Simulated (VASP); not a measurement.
Input of a VASP 6.6.1 run:

INCAR

```
  ALGO = Normal
  EDIFF = 1E-6
  ENCUT = 520
  GGA = PE
  GGA_COMPAT = F
  ISIF = 2
  ISMEAR = -1
  IVDW = 12
  LASPH = T
  LCHARG = F
  LREAL = Auto
  LWAVE = F
  NBANDS = 92
  NELM = 120
  NELMDL = -8
  PREC = Accurate
  SIGMA = 0.05
```

Contents of KPOINTS:

```
k-points
0
Gamma
  1 1 1
```

The input POSCAR:

```
B16CN16O
1.0
   10.0400000000      0.0000000000      0.0000000000
   -5.0200000000      8.6948950000      0.0000000000
    0.0000000000      0.0000000000     13.0000000000
B N C O
16 16 1 1
Direct
    0.0044932707      0.0043839517      0.0740015385
    0.0044827835      0.2544115829      0.0716727692
    0.0041343996      0.5042162096      0.0644176154
    0.0043004140      0.7542952503      0.0687050000
    0.2544548332      0.0043246066      0.0762965385
    0.2545129190      0.2544280293      0.0749526154
    0.2545032896      0.5043926350      0.0691878462
    0.2545659804      0.7544034747      0.0701369231
    0.5044210398      0.0042996494      0.0777476923
    0.5045186591      0.2544319397      0.0777819231
    0.5044589640      0.5044364538      0.0744714615
    0.5044040232      0.7543692017      0.0741707692
    0.7544658682      0.0043926925      0.0753536923
    0.7544531165      0.2544088226      0.0744723846
    0.7544491058      0.5044119567      0.0709815385
    0.7544317705      0.7543916287      0.0731186154
    0.1711575706      0.0877061770      0.0757653846
    0.1711630728      0.3377635958      0.0713965385
    0.1709926351      0.5876516048      0.0642526154
    0.1710307177      0.8375723916      0.0720706154
    0.4210899308      0.0876681087      0.0790158462
    0.4211470798      0.3377553150      0.0763857692
    0.4210333315      0.5877074996      0.0725386923
    0.4210002309      0.8376317368      0.0749116154
    0.6711574188      0.0877514910      0.0772078462
    0.6712162954      0.3378176505      0.0754643846
    0.6711385568      0.5877386673      0.0733828462
    0.6711109155      0.8377258150      0.0748330000
    0.9211737405      0.0877683974      0.0740423077
    0.9210923820      0.3377520948      0.0697160769
    0.9209187164      0.5876543650      0.0643404615
    0.9211475107      0.8377033880      0.0720376154
    0.1282698320      0.6352777118      0.2830189231
    0.0026380418      0.6037527768      0.2848432308
```

Potentials or basis: VASP PAW PBE potentials, release 64 (B, N, C, O).

Command:

```bash
$ cat potpaw_PBE.64/B/POTCAR potpaw_PBE.64/N/POTCAR potpaw_PBE.64/C/POTCAR potpaw_PBE.64/O/POTCAR > POTCAR
$ mpirun -np 1 vasp_gam > vasp.out
```

Problem. Estimate the band gap on the k mesh.

Solution. 4.66 eV.

Problem. Predict the largest force.

Solution. 0.955 eV/Å.

Problem. What does it give for the dispersion energy per atom?

Solution. -0.078 eV.

Forces on the atoms (eV/Å):
```
B   -0.002 -0.001  0.001
B   -0.002  0.000 -0.007
B    0.001 -0.003  0.000
B   -0.004 -0.001 -0.018
B   -0.001  0.004 -0.030
B   -0.003  0.000 -0.005
B   -0.002 -0.003  0.014
B    0.001  0.002 -0.033
B   -0.004  0.000 -0.032
B   -0.004  0.000 -0.030
B   -0.001 -0.004 -0.007
B   -0.003 -0.001 -0.009
B   -0.003  0.000  0.002
B   -0.003  0.002 -0.033
B   -0.001 -0.003 -0.015
B   -0.001 -0.004  0.004
N   -0.003 -0.003 -0.009
N   -0.001 -0.002  0.007
N    0.003  0.001  0.026
N    0.000 -0.001 -0.040
N   -0.001 -0.002 -0.030
N    0.000 -0.001 -0.011
N    0.001  0.000  0.000
N    0.000  0.002 -0.042
N   -0.001 -0.002 -0.015
N    0.000 -0.004 -0.036
N   -0.001  0.002 -0.018
N   -0.002 -0.002  0.001
N   -0.001 -0.002  0.003
N   -0.002 -0.001 -0.024
N    0.004  0.002  0.000
N   -0.001 -0.002 -0.005
C    0.902  0.253  0.182
O   -0.865 -0.225  0.209
```

Caveat: the k points lie up to 0.72 Å⁻¹ apart; there is no dipole correction, which matters where the two faces differ.

Run time: the PBE+D3(BJ) single point behind this (34 atoms in its input) took 6.3 min on one MPI rank of Intel Xeon (Emerald Rapids). The host was shared, so the time is rough.
